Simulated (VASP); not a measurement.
# KSi2 (P4/mmm) in VASP: single point with PBE

Aim: the single point of KSi2 with PBE.

Everything below comes from runs of VASP 6.6.1. Logs are shortened: lines on timing, memory, paths and dates and some standing lists are left out, and cuts for length are marked.

**1. The cell of the first run**

It takes space group P4/mmm (No. 123, tetragonal). Conventional cell: a = 3.583 Å, b = 3.583 Å, c = 4.392 Å, α = 90.00°, β = 90.00°, γ = 90.00°. Within 3.7 Å of K (site symmetry 4/mmm) lie 8 Si at 2.83 Å and 4 K at 3.58 Å. Within 3.3 Å of Si (site symmetry mmm) lie 4 Si at 2.53 Å and 4 K at 2.83 Å.

**2. Single point, PBE**

Input file INCAR:

```
PREC = Accurate
ENCUT = 500
EDIFF = 1E-6
ISMEAR = 0
SIGMA = 0.1
LREAL = False
LASPH = True
NELM = 120
ALGO = Normal
ISIF = 2
LWAVE = False
LCHARG = False
GGA = PE
NBANDS = 16
GGA_COMPAT = False
```

Input file KPOINTS:

```
Automatic mesh
0
Gamma
  6 6 4
```

Input file POSCAR:

```
KSi2
1.0
    3.5830127400      0.0000000000      0.0000000000
    0.0000000000      3.5830127400      0.0000000000
    0.0000000000      0.0000000000      4.3918383100
K Si
1 2
Direct
    0.5000000000      0.5000000000      0.5000000000
    0.0000000000      0.5000000000      0.0000000000
    0.5000000000      0.0000000000      0.0000000000
```

Potentials or basis: VASP PAW PBE potentials, release 64 (K_sv, Si).

Launch:

```sh
$ cat potpaw_PBE.64/K_sv/POTCAR potpaw_PBE.64/Si/POTCAR > POTCAR
$ mpirun -np 1 vasp_std > vasp.out
```

OUTCAR:

```text
PREC = Accurate
   ENCUT = 500
   EDIFF = 1E-6
   ISMEAR = 0
   LREAL = False
   LASPH = True
   NELM = 120
   ISIF = 2
   GGA = PE

 ion  position               nearest neighbor table
   1  0.500  0.500  0.500-   2 2.83   3 2.83   2 2.83   3 2.83   3 2.83   3 2.83   2 2.83   2 2.83

   2  0.000  0.500  0.000-   3 2.53   3 2.53   3 2.53   3 2.53   1 2.83   1 2.83   1 2.83   1 2.83

   3  0.500  0.000  0.000-   2 2.53   2 2.53   2 2.53   2 2.53   1 2.83   1 2.83   1 2.83   1 2.83

  LATTYP: Found a simple tetragonal cell.
 ALAT       =     3.5830127400
 C/A-ratio  =     1.2257389601

  Lattice vectors:

 A1 = (   3.5830127400,   0.0000000000,   0.0000000000)
 A2 = (   0.0000000000,   3.5830127400,   0.0000000000)
 A3 = (   0.0000000000,   0.0000000000,   4.3918383100)

Analysis of symmetry for initial positions (statically):
=====================================================================
 Subroutine PRICEL returns:
 Original cell was already a primitive cell.

 Routine SETGRP: Setting up the symmetry group for a
 simple tetragonal supercell.

 Subroutine GETGRP returns: Found 16 space group operations
 (whereof 16 operations were pure point group operations)
 out of a pool of 16 trial point group operations.

The static configuration has the point symmetry D_4h.

Analysis of symmetry for dynamics (positions and initial velocities):
=====================================================================
 Subroutine PRICEL returns:
 Original cell was already a primitive cell.

 Routine SETGRP: Setting up the symmetry group for a
 simple tetragonal supercell.

 Subroutine GETGRP returns: Found 16 space group operations
 (whereof 16 operations were pure point group operations)
 out of a pool of 16 trial point group operations.

The dynamic configuration has the point symmetry D_4h.

 Subroutine INISYM returns: Found 16 space group operations
 (whereof 16 operations are pure point group operations),
 and found     1 'primitive' translations

----------------------------------------------------------------------------------------

                                     Primitive cell

  volume of cell :      56.3823

  direct lattice vectors                    reciprocal lattice vectors
     3.583012740  0.000000000  0.000000000     0.279094737  0.000000000  0.000000000
     0.000000000  3.583012740  0.000000000     0.000000000  0.279094737  0.000000000
     0.000000000  0.000000000  4.391838310     0.000000000  0.000000000  0.227695086

  length of vectors
     3.583012740  3.583012740  4.391838310     0.279094737  0.279094737  0.227695086

  position of ions in fractional coordinates (direct lattice)
     0.500000000  0.500000000  0.500000000
     0.000000000  0.500000000  0.000000000
     0.500000000  0.000000000  0.000000000

  ion indices of the primitive-cell ions
   primitive index   ion index
                 1           1
                 2           2
                 3           3

----------------------------------------------------------------------------------------

 KPOINTS: Automatic mesh

Automatic generation of k-mesh.
 Grid dimensions read from file:
 generate k-points for:    6    6    4

 Generating k-lattice:

  Cartesian coordinates                     Fractional coordinates (reciprocal lattice)
     0.046515790  0.000000000  0.000000000     0.166666667  0.000000000  0.000000000
     0.000000000  0.046515790  0.000000000     0.000000000  0.166666667  0.000000000
     0.000000000  0.000000000  0.056923771     0.000000000  0.000000000  0.250000000

  Length of vectors
     0.046515790  0.046515790  0.056923771

  Shift w.r.t. Gamma in fractional coordinates (k-lattice)
     0.000000000  0.000000000  0.000000000

 Subroutine IBZKPT returns following result:
 ===========================================

 Found     30 irreducible k-points:

 Following reciprocal coordinates:
            Coordinates               Weight
  0.000000  0.000000  0.000000      1.000000
  0.166667  0.000000  0.000000      4.000000
  0.333333  0.000000  0.000000      4.000000
  0.500000  0.000000  0.000000      2.000000
  0.166667  0.166667  0.000000      4.000000
  0.333333  0.166667  0.000000      8.000000
[... 16 lines left out ...]
  0.333333  0.000000  0.500000      4.000000
  0.500000  0.000000  0.500000      2.000000
 [... further k-points ...]
   k-points           NKPTS =     30   k-points in BZ     NKDIM =     30   number of bands    NBANDS=     16
   number of dos      NEDOS =    301   number of ions     NIONS =      3
   total plane-waves  NPLWV =  25088
   dimension x,y,z NGX =    28 NGY =   28 NGZ =   32
   dimension x,y,z NGXF=    56 NGYF=   56 NGZF=   64
   ions per type =               1   2
   NGX,Y,Z   is equivalent  to a cutoff of  12.99, 12.99, 12.11 a.u.
   NGXF,Y,Z  is equivalent  to a cutoff of  25.98, 25.98, 24.23 a.u.
 SYSTEM =  unknown system
   PREC   = accura    normal or accurate (medium, high low for compatibility)
   ISTART =      0    job   : 0-new  1-cont  2-samecut
   ICHARG =      2    charge: 1-file 2-atom 10-const
   ISPIN  =      1    spin polarized calculation?
   LNONCOLLINEAR =      F non collinear calculations
   LSORBIT =      F    spin-orbit coupling
   LASPH  =      T    aspherical Exc in radial PAW
   ENCUT  =  500.0 eV  36.75 Ry    6.06 a.u.   6.53  6.53  8.01*2*pi/ulx,y,z
   NELM   =    120;   NELMIN=  2; NELMDL= -5     # of ELM steps
   EDIFF  = 0.1E-05   stopping-criterion for ELM
   LREAL  =      F    real-space projection
   EDIFFG = 0.1E-04   stopping-criterion for IOM
   NSW    =      0    number of steps for IOM
   IBRION =     -1    ionic relax: 0-MD 1-quasi-New 2-CG
   NFREE  =      0    steps in history (QN), initial steepest desc. (CG)
   ISIF   =      2    stress and relaxation
   ISYM   =      2    0-nonsym 1-usesym 2-fastsym
   POTIM  = 0.5000    time-step for ionic-motion
   TEBEG  =    0.0;   TEEND  =   0.0 temperature during run
   PSTRESS=    0.0 pullay stress
   NELECT =      17.0000    total number of electrons
   NUPDOWN=      -1.0000    fix difference up-down
   EMIN   =  10.00;   EMAX   =-10.00  energy-range for DOS
   EFERMI =   0.00;   METHOD = LEGACY
   ISMEAR =     0;   SIGMA  =   0.10  broadening in eV -4-tet -1-fermi 0-gaus
   EFERMI_NEDOS =   21; number of points for ismear=-14 and -15
   IALGO  =     38    algorithm
   IMIX   =      4    mixing-type and parameters
     AMIX     =   0.40;   BMIX     =  1.00
     AMIX_MAG =   1.60;   BMIX_MAG =  1.00
  volume/ion in A,a.u.               =      18.79       126.83
  Fermi-wavevector in a.u.,A,eV,Ry     =   1.097767  2.074479 16.396274  1.205092
  Thomas-Fermi vector in A             =   2.234133
   LORBIT       =      0    0 simple, 1 ext, 2 COOP (PROOUT), +10 PAW based schemes
   GGA     = PE    functional components
   LHFCALC =     F    Hartree Fock is set to
   AEXX    =    0.0000 exact exchange contribution
   IVDW    =     0    specifies the selected vdW correction
   LEPSILON=     F    determine dielectric tensor
   LRPA    =     F    only Hartree local field effects (RPA)
 non-spin polarized calculation
 Gauss-broadening in eV      SIGMA  =   0.10
  energy-cutoff  :      500.00
  volume of cell :       56.38
 maximum number of plane-waves:      1473
 NGX is ok and might be reduce to    28
   NGX = 13   NGY = 13   NGZ = 17

 number of electron      17.0000001 magnetization

 Free energy of the ion-electron system (eV)
  ---------------------------------------------------
  ext. energy  EPLUGINS =         0.00000000
  ---------------------------------------------------
  free energy    TOTEN  =        -8.88184276 eV

  energy without entropy =       -8.87755241  energy(sigma->0) =       -8.87969759

 E-fermi :   5.6848     XC(G=0):  -9.9451

 val. band max:        5.6566323640   @ k =   0.5000   0.3333   0.0000
 cond. band min:       5.7452542356   @ k =   0.5000   0.3333   0.5000
 fundamental gap:      0.0886218716
 Fermi energy:         5.6847526151

 k-point     1 :       0.0000    0.0000    0.0000
  band No.  band energies     occupation
      1     -24.4453      2.00000
      2      -8.4372      2.00000
      3      -7.8821      2.00000
      4      -7.8821      2.00000
      5      -5.6375      2.00000
      6       4.0575      2.00000
[... 8 lines left out ...]
     15      12.5681      0.00000
     16      12.9086      0.00000

 k-point     2 :       0.1667    0.0000    0.0000
  band No.  band energies     occupation
      1     -24.4323      2.00000
      2      -8.4037      2.00000
      3      -8.0965      2.00000
      4      -7.8678      2.00000
      5      -5.2522      2.00000
      6       1.7554      2.00000
[... 8 lines left out ...]
     15      12.6207      0.00000
     16      12.9160      0.00000

 k-point     3 :       0.3333    0.0000    0.0000
  band No.  band energies     occupation
      1     -24.4061      2.00000
      2      -8.4571      2.00000
      3      -8.3355      2.00000
      4      -7.8391      2.00000
      5      -4.2477      2.00000
      6      -0.6385      2.00000
[... 8 lines left out ...]
     15      12.5582      0.00000
     16      14.2859      0.00000

 k-point     4 :       0.5000    0.0000    0.0000
  band No.  band energies     occupation
      1     -24.3929      2.00000
      2      -8.6167      2.00000
      3      -8.3006      2.00000
      4      -7.8246      2.00000
      5      -2.9975      2.00000
      6      -2.3704      2.00000
[... 8 lines left out ...]
     15      12.5587      0.00000
     16      13.9383      0.00000
[... 324 lines left out ...]
 k-point    22 :       0.1667    0.0000    0.5000
  band No.  band energies     occupation
      1     -24.4200      2.00000
      2      -9.1140      2.00000
      3      -8.0159      2.00000
      4      -7.8412      2.00000
      5      -3.8639      2.00000
      6       1.6678      2.00000
[... 8 lines left out ...]
     15      12.7697      0.00000
     16      13.2140      0.00000

 k-point    23 :       0.3333    0.0000    0.5000
  band No.  band energies     occupation
      1     -24.3950      2.00000
      2      -8.8878      2.00000
      3      -8.3196      2.00000
      4      -7.8154      2.00000
      5      -3.4424      2.00000
      6      -0.5014      2.00000
[... 8 lines left out ...]
     15      13.7755      0.00000
     16      14.1511      0.00000

 k-point    24 :       0.5000    0.0000    0.5000
  band No.  band energies     occupation
      1     -24.3825      2.00000
      2      -8.7659      2.00000
      3      -8.4628      2.00000
      4      -7.8025      2.00000
      5      -2.9632      2.00000
      6      -1.6199      2.00000
[... 8 lines left out ...]
     15      13.6763      0.00000
     16      14.0627      0.00000

 [... further k-points ...]

------------------------ aborting loop because EDIFF is reached ----------------------------------------

  FORCE on cell =-STRESS in cart. coord.  units (eV):
  Direction    XX          YY          ZZ          XY          YZ          ZX
  --------------------------------------------------------------------------------------
  -------------------------------------------------------------------------------------
  Total        2.4964243      2.4964243     15.8112011      0.0000000      0.0000000     -0.0000000
  in kB       70.9391426     70.9391426    449.2958410      0.0000000      0.0000000     -0.0000000
  external PRESSURE =     197.0580421 kB  Pullay stress =       0.0000000 kB

 VOLUME and BASIS-vectors are now :
 -----------------------------------------------------------------------------
  energy-cutoff  :      500.00
  volume of cell :       56.38
      direct lattice vectors                 reciprocal lattice vectors
     3.583012740  0.000000000  0.000000000     0.279094737  0.000000000  0.000000000
     0.000000000  3.583012740  0.000000000     0.000000000  0.279094737  0.000000000
     0.000000000  0.000000000  4.391838310     0.000000000  0.000000000  0.227695086

 POSITION                                       TOTAL-FORCE (eV/Angst)
 -----------------------------------------------------------------------------------
      1.79151      1.79151      2.19592         0.000000      0.000000      0.000000
      0.00000      1.79151      0.00000         0.000000      0.000000      0.000000
      1.79151      0.00000      0.00000         0.000000      0.000000      0.000000
 -----------------------------------------------------------------------------------
    total drift:                                0.000000      0.000000      0.000000

  FREE ENERGIE OF THE ION-ELECTRON SYSTEM (eV)
  ---------------------------------------------------
  free  energy   TOTEN  =        -8.8818427597 eV

  energy  without entropy=       -8.8775524144  energy(sigma->0) =       -8.87969759
```

Wall time 33 s (1 thread of Intel Xeon (Emerald Rapids), shared host); peak memory 0.17 GiB.

What came out:

- Free energy: -8.8818 eV
- Pressure: 19.7 GPa
- Band gap on the k mesh: zero (an odd number of electrons rules out a gap without spin polarisation)

Caveat: the stress differs along the axes, from 7 to 45 GPa; an odd number of electrons without spin polarisation forces a metal; a magnetic or distorted state may lie lower.

The gap in the log of VASP goes by the Fermi energy; the results here count the filled bands.